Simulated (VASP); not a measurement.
# As (R-3m) in VASP: single point with PBE

Aim: the single point of As with PBE.

Everything below comes from runs of VASP 6.6.1. Logs are shortened: lines on timing, memory, paths and dates and some standing lists are left out, and cuts for length are marked.

## 1. The cell of the first run

The structure is trigonal, space group R-3m (No. 166). Conventional cell: a = 3.759 Å, b = 3.759 Å, c = 10.457 Å, α = 90.00°, β = 90.00°, γ = 120.00°. Within 3.3 Å of As (site symmetry 3m) lie 6 As at 2.52 to 3.10 Å.

## 2. Single point, PBE

File INCAR:

```
ALGO = Normal
EDIFF = 1E-6
ENCUT = 510
GGA = PE
GGA_COMPAT = False
ISIF = 2
ISMEAR = 0
LASPH = True
LCHARG = True
LELF = True
LREAL = False
LVHAR = True
LWAVE = False
NBANDS = 22
NELM = 120
PREC = Accurate
SIGMA = 0.15
```

File KPOINTS:

```
k-points
0
Gamma
  18 18 18
```

File POSCAR:

```
As
1.0
    1.8797494575      1.0852738553      3.4857700000
   -1.8797494575      1.0852738553      3.4857700000
    0.0000000000     -2.1705477106      3.4857700000
As
2
Direct
    0.2275400000      0.2275400000      0.2275400000
    0.7724600000      0.7724600000      0.7724600000
```

Potentials or basis: VASP PAW PBE potentials, release 64 (As_d).

Launch:

```sh
$ cat potpaw_PBE.64/As_d/POTCAR > POTCAR
$ mpirun -np 1 vasp_std > vasp.out
```

OUTCAR:

```text
EDIFF = 1E-6
   ENCUT = 510
   GGA = PE
   ISIF = 2
   ISMEAR = 0
   LASPH = True
   LREAL = False
   NELM = 120
   PREC = Accurate

 ion  position               nearest neighbor table
   1  0.228  0.228  0.228-   2 2.52   2 2.52   2 2.52
   2  0.772  0.772  0.772-   1 2.52   1 2.52   1 2.52

  LATTYP: Found a trigonal (rhomboedric) cell.
 ALAT       =     4.1063207202
 COS(alpha) =     0.5808936906

  Lattice vectors:

 A1 = (   1.8797494575,   1.0852738553,   3.4857700000)
 A2 = (  -1.8797494575,   1.0852738553,   3.4857700000)
 A3 = (   0.0000000000,  -2.1705477106,   3.4857700000)

Analysis of symmetry for initial positions (statically):
=====================================================================
 Subroutine PRICEL returns:
 Original cell was already a primitive cell.

 Routine SETGRP: Setting up the symmetry group for a
 trigonal (rhombohedral) supercell.

 Subroutine GETGRP returns: Found 12 space group operations
 (whereof 12 operations were pure point group operations)
 out of a pool of 12 trial point group operations.

The static configuration has the point symmetry D_3d.

Analysis of symmetry for dynamics (positions and initial velocities):
=====================================================================
 Subroutine PRICEL returns:
 Original cell was already a primitive cell.

 Routine SETGRP: Setting up the symmetry group for a
 trigonal (rhombohedral) supercell.

 Subroutine GETGRP returns: Found 12 space group operations
 (whereof 12 operations were pure point group operations)
 out of a pool of 12 trial point group operations.

The dynamic configuration has the point symmetry D_3d.

 Subroutine INISYM returns: Found 12 space group operations
 (whereof 12 operations are pure point group operations),
 and found     1 'primitive' translations

----------------------------------------------------------------------------------------

                                     Primitive cell

  volume of cell :      42.6667

  direct lattice vectors                    reciprocal lattice vectors
     1.879749457  1.085273855  3.485770000     0.265992895  0.153571070  0.095626887
    -1.879749457  1.085273855  3.485770000    -0.265992895  0.153571070  0.095626887
     0.000000000 -2.170547711  3.485770000     0.000000000 -0.307142139  0.095626887

  length of vectors
     4.106320720  4.106320720  4.106320720     0.321684310  0.321684310  0.321684310

  position of ions in fractional coordinates (direct lattice)
     0.227540000  0.227540000  0.227540000
     0.772460000  0.772460000  0.772460000

  ion indices of the primitive-cell ions
   primitive index   ion index
                 1           1
                 2           2

----------------------------------------------------------------------------------------

 KPOINTS: k-points

Automatic generation of k-mesh.
 Grid dimensions read from file:
 generate k-points for:   18   18   18

 Generating k-lattice:

  Cartesian coordinates                     Fractional coordinates (reciprocal lattice)
     0.014777383  0.008531726  0.005312605     0.055555556  0.000000000 -0.000000000
    -0.014777383  0.008531726  0.005312605     0.000000000  0.055555556 -0.000000000
     0.000000000 -0.017063452  0.005312605    -0.000000000 -0.000000000  0.055555556

  Length of vectors
     0.017871351  0.017871351  0.017871351

  Shift w.r.t. Gamma in fractional coordinates (k-lattice)
     0.000000000  0.000000000  0.000000000

 Subroutine IBZKPT returns following result:
 ===========================================

 Found    580 irreducible k-points:

 Following reciprocal coordinates:
            Coordinates               Weight
  0.000000  0.000000  0.000000      1.000000
  0.055556  0.000000  0.000000      6.000000
  0.111111  0.000000  0.000000      6.000000
  0.166667 -0.000000  0.000000      6.000000
  0.222222  0.000000  0.000000      6.000000
  0.277778  0.000000  0.000000      6.000000
[... 16 lines left out ...]
 -0.277778  0.055556  0.000000     12.000000
 -0.222222  0.055556  0.000000     12.000000
 [... further k-points ...]
   k-points           NKPTS =    580   k-points in BZ     NKDIM =    580   number of bands    NBANDS=     22
   number of dos      NEDOS =    301   number of ions     NIONS =      2
   total plane-waves  NPLWV =  27000
   dimension x,y,z NGX =    30 NGY =   30 NGZ =   30
   dimension x,y,z NGXF=    60 NGYF=   60 NGZF=   60
   ions per type =               2
   NGX,Y,Z   is equivalent  to a cutoff of  12.15, 12.15, 12.15 a.u.
   NGXF,Y,Z  is equivalent  to a cutoff of  24.29, 24.29, 24.29 a.u.
 SYSTEM =  unknown system
   PREC   = accura    normal or accurate (medium, high low for compatibility)
   ISTART =      0    job   : 0-new  1-cont  2-samecut
   ICHARG =      2    charge: 1-file 2-atom 10-const
   ISPIN  =      1    spin polarized calculation?
   LNONCOLLINEAR =      F non collinear calculations
   LSORBIT =      F    spin-orbit coupling
   LASPH  =      T    aspherical Exc in radial PAW
   ENCUT  =  510.0 eV  37.48 Ry    6.12 a.u.   7.56  7.56  7.56*2*pi/ulx,y,z
   NELM   =    120;   NELMIN=  2; NELMDL= -5     # of ELM steps
   EDIFF  = 0.1E-05   stopping-criterion for ELM
   LREAL  =      F    real-space projection
   EDIFFG = 0.1E-04   stopping-criterion for IOM
   NSW    =      0    number of steps for IOM
   IBRION =     -1    ionic relax: 0-MD 1-quasi-New 2-CG
   NFREE  =      0    steps in history (QN), initial steepest desc. (CG)
   ISIF   =      2    stress and relaxation
   ISYM   =      2    0-nonsym 1-usesym 2-fastsym
   POTIM  = 0.5000    time-step for ionic-motion
   TEBEG  =    0.0;   TEEND  =   0.0 temperature during run
   PSTRESS=    0.0 pullay stress
   NELECT =      30.0000    total number of electrons
   NUPDOWN=      -1.0000    fix difference up-down
   EMIN   =  10.00;   EMAX   =-10.00  energy-range for DOS
   EFERMI =   0.00;   METHOD = LEGACY
   ISMEAR =     0;   SIGMA  =   0.15  broadening in eV -4-tet -1-fermi 0-gaus
   EFERMI_NEDOS =   21; number of points for ismear=-14 and -15
   IALGO  =     38    algorithm
   IMIX   =      4    mixing-type and parameters
     AMIX     =   0.40;   BMIX     =  1.00
     AMIX_MAG =   1.60;   BMIX_MAG =  1.00
  volume/ion in A,a.u.               =      21.33       143.96
  Fermi-wavevector in a.u.,A,eV,Ry     =   1.455746  2.750960 28.833402  2.119195
  Thomas-Fermi vector in A             =   2.572744
   LORBIT       =      0    0 simple, 1 ext, 2 COOP (PROOUT), +10 PAW based schemes
   GGA     = PE    functional components
   LHFCALC =     F    Hartree Fock is set to
   AEXX    =    0.0000 exact exchange contribution
   IVDW    =     0    specifies the selected vdW correction
   LEPSILON=     F    determine dielectric tensor
   LRPA    =     F    only Hartree local field effects (RPA)
 non-spin polarized calculation
 Gauss-broadening in eV      SIGMA  =   0.15
  energy-cutoff  :      510.00
  volume of cell :       42.67
 maximum number of plane-waves:      1129
   NGX = 15   NGY = 15   NGZ = 15

 number of electron      29.9999999 magnetization

 Free energy of the ion-electron system (eV)
  ---------------------------------------------------
  ext. energy  EPLUGINS =         0.00000000
  ---------------------------------------------------
  free energy    TOTEN  =        -9.33347126 eV

  energy without entropy =       -9.33076688  energy(sigma->0) =       -9.33211907

 E-fermi :   3.9713     XC(G=0): -10.7103

 val. band max:        3.9295843750   @ k =   0.3889   0.2778   0.2222
 cond. band min:       3.9792794184   @ k =   0.5000   0.0556   0.0000
 fundamental gap:      0.0496950434
 Fermi energy:         3.9712522193

 k-point     1 :       0.0000    0.0000    0.0000
  band No.  band energies     occupation
      1     -32.4246      2.00000
      2     -32.4246      2.00000
      3     -32.3793      2.00000
      4     -32.3793      2.00000
      5     -32.3477      2.00000
      6     -32.3106      2.00000
[... 14 lines left out ...]
     21      11.1134      0.00000
     22      12.6796      0.00000

 k-point     2 :       0.0556    0.0000    0.0000
  band No.  band energies     occupation
      1     -32.4243      2.00000
      2     -32.4237      2.00000
      3     -32.3790      2.00000
      4     -32.3786      2.00000
      5     -32.3475      2.00000
      6     -32.3111      2.00000
[... 14 lines left out ...]
     21      10.8233      0.00000
     22      12.9949      0.00000

 k-point     3 :       0.1111    0.0000    0.0000
  band No.  band energies     occupation
      1     -32.4232      2.00000
      2     -32.4210      2.00000
      3     -32.3780      2.00000
      4     -32.3767      2.00000
      5     -32.3468      2.00000
      6     -32.3124      2.00000
[... 14 lines left out ...]
     21      10.6096      0.00000
     22      13.7630      0.00000

 k-point     4 :       0.1667   -0.0000    0.0000
  band No.  band energies     occupation
      1     -32.4214      2.00000
      2     -32.4166      2.00000
      3     -32.3765      2.00000
      4     -32.3735      2.00000
      5     -32.3456      2.00000
      6     -32.3145      2.00000
[... 14 lines left out ...]
     21      10.8246      0.00000
     22      14.7184      0.00000

 k-point     5 :       0.2222    0.0000    0.0000
  band No.  band energies     occupation
      1     -32.4192      2.00000
      2     -32.4107      2.00000
      3     -32.3746      2.00000
      4     -32.3693      2.00000
      5     -32.3440      2.00000
      6     -32.3174      2.00000
[... 417 lines left out ...]
 k-point    22 :      -0.3333    0.0556   -0.0000
  band No.  band energies     occupation
      1     -32.4146      2.00000
      2     -32.3908      2.00000
      3     -32.3683      2.00000
      4     -32.3564      2.00000
      5     -32.3386      2.00000
      6     -32.3288      2.00000
[... 14 lines left out ...]
     21      14.0139      0.00000
     22      16.2355      0.00000

 k-point    23 :      -0.2778    0.0556    0.0000
  band No.  band energies     occupation
      1     -32.4170      2.00000
      2     -32.3983      2.00000
      3     -32.3711      2.00000
      4     -32.3618      2.00000
      5     -32.3406      2.00000
      6     -32.3242      2.00000
[... 14 lines left out ...]
     21      12.9564      0.00000
     22      16.1906      0.00000

 k-point    24 :      -0.2222    0.0556    0.0000
  band No.  band energies     occupation
      1     -32.4194      2.00000
      2     -32.4058      2.00000
      3     -32.3735      2.00000
      4     -32.3669      2.00000
      5     -32.3427      2.00000
      6     -32.3201      2.00000
[... 14 lines left out ...]
     21      12.0500      0.00000
     22      15.2512      0.00000

 [... further k-points ...]
[... 5 lines left out ...]
  --------------------------------------------------------------------------------------
  -------------------------------------------------------------------------------------
  Total        1.0553707      1.0553707      0.8133945      0.0000000      0.0000000      0.0000000
  in kB       39.6302041     39.6302041     30.5437637      0.0000000      0.0000000      0.0000000
  external PRESSURE =      36.6013906 kB  Pullay stress =       0.0000000 kB

 VOLUME and BASIS-vectors are now :
 -----------------------------------------------------------------------------
  energy-cutoff  :      510.00
  volume of cell :       42.67
      direct lattice vectors                 reciprocal lattice vectors
     1.879749457  1.085273855  3.485770000     0.265992895  0.153571070  0.095626887
    -1.879749457  1.085273855  3.485770000    -0.265992895  0.153571070  0.095626887
     0.000000000 -2.170547711  3.485770000     0.000000000 -0.307142139  0.095626887

 POSITION                                       TOTAL-FORCE (eV/Angst)
 -----------------------------------------------------------------------------------
      0.00000      0.00000      2.37946         0.000000      0.000000      0.227587
      0.00000      0.00000      8.07785         0.000000     -0.000000     -0.227587
 -----------------------------------------------------------------------------------
    total drift:                               -0.000000      0.000000     -0.000000

  FREE ENERGIE OF THE ION-ELECTRON SYSTEM (eV)
  ---------------------------------------------------
  free  energy   TOTEN  =        -9.3334712630 eV

  energy  without entropy=       -9.3307668774  energy(sigma->0) =       -9.33211907
```

It took 10 min on 1 thread of Intel Xeon Platinum 8259CL at 2.50GHz (Skylake/Cascade Lake), shared host; peak memory 0.49 GiB.

What came out:

```yaml
Free_energy: -9.3335 eV
Pressure: 3.7 GPa
Largest_force: 0.228 eV/Å
Band_gap_on_the_k_mesh: zero (bands 15 and 16 overlap by 0.51 eV)
```

Forces on the atoms (eV/Å):
```
As   0.000  0.000  0.228
As   0.000  0.000 -0.228
```

Caveat: the cell stands under pressure.

The gap in the log of VASP goes by the Fermi energy; the results here count the filled bands.